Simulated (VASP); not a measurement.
SrB:

```xyz
2
Lattice="3.3634 0.0000 0.0000 0.0000 3.3634 0.0000 0.0000 0.0000 3.3634" Properties=species:S:1:pos:R:3 pbc="T T T"
Sr    0.0000    0.0000    0.0000
B     1.6817    1.6817    1.6817
```

The cell was generated, and may not be a known phase.

- Program: VASP 6.6.1
- Task: relaxation of cell and atoms
- Functional: PBE
- Potentials or basis: VASP PAW PBE potentials, release 64 (Sr_sv, B)
- Cutoff: 500 eV
- k mesh: 6 × 6 × 6
- Occupations: gaussian, width 0.1 eV
- Spin: no spin polarisation

At the start: pressure 7.4 GPa; volume 19.02 Å³/atom.

Q: How do energy, volume and symmetry change on relaxing?

A: Over 3 steps the energy falls by 54.8 meV/atom and the volume is 21.70 Å³/atom (+14.1 %); space group Pm-3m (No. 221, to 0.1 Å) before and after.

Step by step:
```tsv
step	energy change (eV)	largest force (eV/Å)	pressure (GPa)	volume (Å³)
1	0.0000	0.0000	7.36	38.05
2	-0.1093	0.0000	0.31	43.07
3	-0.1097	0.0000	-0.01	43.40
```

Final structure:
```
Sr B
1.0
     3.51410    0.00000    0.00000
     0.00000    3.51410    0.00000
     0.00000    0.00000    3.51410
Sr B
1 1
Direct
  0.00000 0.00000 0.00000
  0.50000 0.50000 0.50000
```

Caveat: an odd number of electrons without spin polarisation forces a metal; a magnetic or distorted state may lie lower.

Time and hardware: the PBE cell relaxation behind this (2 atoms in its input) took 18 s of wall time on one MPI rank of Intel Xeon 8481C. The command was `mpirun -np 1 vasp_std > vasp.out`. The host was shared with other jobs, which can slow a run.
